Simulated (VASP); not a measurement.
Write the native input for VASP 6.6.1 that does the following.

```
Task                    : single point
Functional              : PBE
Potentials or basis     : VASP PAW PBE potentials, release 64 (Sn_d, O)
Cutoff                  : 520 eV
k mesh                  : 6 × 6 × 6
Occupations             : gaussian, width 0.02 eV
Spin                    : no spin polarisation
Dipole correction       : no
k mesh for the DOS      : 9 × 9 × 9
Occupations for the DOS : tetrahedron
Further INCAR settings  : ALGO = Normal; EDIFF = 1e-06; NBANDS = 64
```

SnO2:

```xyz
12
Lattice="4.7897 0.0000 0.0000 0.0000 5.8241 0.0000 0.0000 0.0000 5.3057" Properties=species:S:1:pos:R:3 pbc="T T T"
Sn    2.3948    3.8740    3.9793
Sn    0.0000    4.8621    1.3264
Sn    2.3948    1.9501    1.3264
Sn    0.0000    0.9620    3.9793
O     3.4972    3.5356    0.4147
O     1.1024    5.2006    4.8910
O     3.6873    5.2006    3.0675
O     1.2924    3.5356    2.2381
O     3.4972    2.2885    3.0675
O     1.1024    0.6235    2.2381
O     3.6873    0.6235    0.4147
O     1.2924    2.2885    4.8910
```

The input as run:

POSCAR

```
SnO2
1.0
    4.7896504875      0.0000000000      0.0000000000
    0.0000000000      5.8240975794      0.0000000000
    0.0000000000      0.0000000000      5.3056811755
Sn O
4 8
Direct
    0.5000000000      0.6651700476      0.7500000000
    0.0000000000      0.8348299524      0.2500000000
    0.5000000000      0.3348299524      0.2500000000
    0.0000000000      0.1651700476      0.7500000000
    0.7301618008      0.6070597004      0.0781618361
    0.2301618008      0.8929402996      0.9218381639
    0.7698381992      0.8929402996      0.5781618361
    0.2698381992      0.6070597004      0.4218381639
    0.7301618008      0.3929402996      0.5781618361
    0.2301618008      0.1070597004      0.4218381639
    0.7698381992      0.1070597004      0.0781618361
    0.2698381992      0.3929402996      0.9218381639
```

INCAR.step1

```
SYSTEM = SnO2
ALGO = Normal
EDIFF = 1E-6
ENCUT = 520
GGA = PE
GGA_COMPAT = .FALSE.
ISIF = 2
ISMEAR = 0
KPAR = 4
LASPH = .TRUE.
LCHARG = .TRUE.
LORBIT = 11
LREAL = .FALSE.
LWAVE = .FALSE.
NBANDS = 64
NEDOS = 2001
NELM = 120
PREC = Accurate
SIGMA = 0.02
```

KPOINTS.step1

```
k-points
0
G
  6 6 6
  0 0 0
```

INCAR.step2

```
SYSTEM = SnO2
ALGO = Normal
EDIFF = 1E-6
ENCUT = 520
GGA = PE
GGA_COMPAT = .FALSE.
ICHARG = 11
ISIF = 2
ISMEAR = -5
KPAR = 4
LASPH = .TRUE.
LCHARG = .FALSE.
LORBIT = 10
LREAL = .FALSE.
LWAVE = .FALSE.
NBANDS = 64
NEDOS = 2001
NELM = 120
PREC = Accurate
SIGMA = 0.02
```

KPOINTS.step2

```
k-points
0
G
  9 9 9
  0 0 0
```

Potentials or basis: VASP PAW PBE potentials, release 64 (Sn_d, O).

The run is started by

```console
$ cat potpaw_PBE.64/Sn_d/POTCAR potpaw_PBE.64/O/POTCAR > POTCAR
$ cp INCAR.step1 INCAR
$ cp KPOINTS.step1 KPOINTS
$ mpirun -np 4 vasp_std > vasp.out
$ cp INCAR.step2 INCAR
$ cp KPOINTS.step2 KPOINTS
$ mpirun -np 4 vasp_std > vasp.out
```

It gave:

| Property | Result |
| --- | --- |
| Valence electrons inside the program's atomic spheres | Sn 12.23; O 5.04 |

Wall time 4.5 min on 4 MPI ranks on Intel(R) Xeon(R) Platinum 8259CL CPU @ 2.50GHz (Skylake/Cascade Lake), on a shared host, peak memory 0.84 GiB a rank.
